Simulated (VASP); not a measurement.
Here is a VASP 6.6.1 calculation.

File INCAR:

```
PREC = Accurate ; ENCUT = 690
EDIFF = 1E-6 ; ISMEAR = 0
SIGMA = 0.1 ; LREAL = F
LASPH = T ; NELM = 300
ALGO = All ; ISIF = 2
LWAVE = F ; LCHARG = T
GGA = PE ; LVHAR = T
NBANDS = 43 ; GGA_COMPAT = F
LMAXMIX = 6 ; ISEARCH = 1
KPAR = 4
```

File KPOINTS:

```
Automatic mesh
0
Gamma
  4 4 4
```

Contents of POSCAR:

```
Dy3Hf
1.0
    4.9443731300      0.0000000000      0.0000000000
    0.0000000000      4.9443731300      0.0000000000
    0.0000000000      0.0000000000      4.9443731300
Dy Hf
3 1
Direct
    0.0000000000      0.5000000000      0.5000000000
    0.5000000000      0.5000000000      0.0000000000
    0.5000000000      0.0000000000      0.5000000000
    0.0000000000      0.0000000000      0.0000000000
```

Potentials or basis: VASP PAW PBE potentials, release 64 (Dy, Hf_pv).

Command:

```sh
$ cat potpaw_PBE.64/Dy/POTCAR potpaw_PBE.64/Hf_pv/POTCAR > POTCAR
$ mpirun -np 4 vasp_std > vasp.out
```

Task: Estimate the pressure.

Result: -3.6 GPa.

Task: What does it give for the band gap on the k mesh?

Result: Zero (bands 35 and 36 overlap by 0.08 eV).

Caveat: the cell stands under tension; spin-orbit coupling is left out, which moves the levels of the heavy elements; semilocal functionals describe open f shells poorly, which spoils levels, moments and volumes. Spin polarisation is off, so any magnetic state and its effect on volume and gap are missing.

Run time: the PBE single point behind this (4 atoms in its input) took 2.7 min of wall time on 4 MPI ranks of Intel Xeon 6975P-C (Granite Rapids). The host was shared with other jobs, which can slow a run.
